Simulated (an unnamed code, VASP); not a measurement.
One calculation of K, two programs

```
K
1.0
     0.03724    3.46883    3.28432
     3.35587    0.01206    3.30951
     3.40630    3.54444   -0.03837
K
1
Direct
  0.99625 0.00324 0.00264
```

Change from the starting cell: cell strained at random at fixed volume.

Alike in both runs: task single point; functional PBE; k mesh 7 × 7 × 7; occupations fermi-dirac, width 0.05 eV; no spin polarisation.

|  | VASP | unnamed code |
| --- | --- | --- |
| version | VASP 6.6.1 | unnamed code |
| potentials or method | VASP PAW PBE potentials, release 64 (K_sv), cutoff 520 eV | all-electron LAPW, scalar-relativistic |

|  | VASP | unnamed code | unnamed code less VASP |
| --- | --- | --- | --- |
| gap on the k mesh at the Fermi level (eV) | none | none | - |
| pressure (GPa) | -0.2 | -0.2 | +0.01 |
| traceless stress, the component that is largest in VASP (GPa) | -0.09 | -0.09 | 0.000 |

A gap of «none» marks a metal or a gap that the smearing closes. The unnamed code ran all-electron here, and VASP with PAW potentials.

Run times:

|  | VASP | unnamed code |
| --- | --- | --- |
| wall time | not given | 10 s |
| run on | 1 core | 1 thread |
| processor | Intel Xeon Platinum 8559C (Emerald Rapids) | Arm Neoverse N1 |
| launch command | `mpirun -np 1 vasp_std > vasp.out` | `dft run input.yaml --threads 1 --pin off --max-ram 3072MiB --backend cpu --events-out ev --progress --plain --runs-dir out` |

Each time is that of a single run on a host shared with other jobs, which can slow it. A time includes anything else that the run computed. The unnamed code was a development build.
